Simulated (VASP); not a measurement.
Write the native input for VASP 6.6.1 that does the following.

| Item | Value |
| --- | --- |
| Task | single point |
| Functional | PBEsol |
| Potentials or basis | VASP PAW PBE potentials, release 64 (Cd, Te) |
| Cutoff | 520 eV |
| k mesh | 6 × 6 × 4 |
| Occupations | fermi-dirac, width 0.02 eV |
| Spin | no spin polarisation |
| Dipole correction | no |
| Further INCAR settings | ALGO = Normal; EDIFF = 1e-06; NBANDS = 26 |

The structure of CdTe lies in POSCAR:

```
CdTe
1.0
    3.0756063633     -3.1048266367      0.0000977267
    3.0549756367      3.0843913633     -0.0205330000
   -0.0203021733     -0.0203021733      6.0906520000
Cd Te
2 2
Direct
    0.2770300000      0.7229700000      0.7500000000
    0.7229700000      0.2770300000      0.2500000000
    0.7661370000      0.2338630000      0.7500000000
    0.2338630000      0.7661370000      0.2500000000
```

One way to write it, as run:

INCAR

```
SYSTEM = CdTe
PREC = Accurate ; ENCUT = 520
EDIFF = 1E-6 ; ISMEAR = -1
SIGMA = 0.02 ; LREAL = .False.
LASPH = .True. ; NELM = 100
ALGO = Normal ; ISIF = 2
LWAVE = .False. ; LCHARG = .True.
GGA = PS ; LELF = .True.
LVHAR = .True. ; NBANDS = 26
```

KPOINTS

```
Automatic mesh
0
Gamma
  6 6 4
  0 0 0
```

Potentials or basis: VASP PAW PBE potentials, release 64 (Cd, Te).

Run with:

```sh
$ cat potpaw_PBE.64/Cd/POTCAR potpaw_PBE.64/Te/POTCAR > POTCAR
$ mpirun -np 1 vasp_std > vasp.out
```

It gave:

| Property | Result |
| --- | --- |
| Pressure | -3.0 GPa |
| Largest force | 0.036 eV/Å |
| Band gap on the k mesh | zero (band 18 reaches 3.70 eV, above the bottom of band 19 at 2.33 eV) |

Caveat: the PAW data sets were made with another functional, which shifts forces and pressure a little; spin-orbit coupling is left out, which moves the levels of the heavy elements.

Wall time 2.3 min on 1 thread of Intel Xeon 6975P-C, with other jobs on the host, peak memory 0.36 GiB.
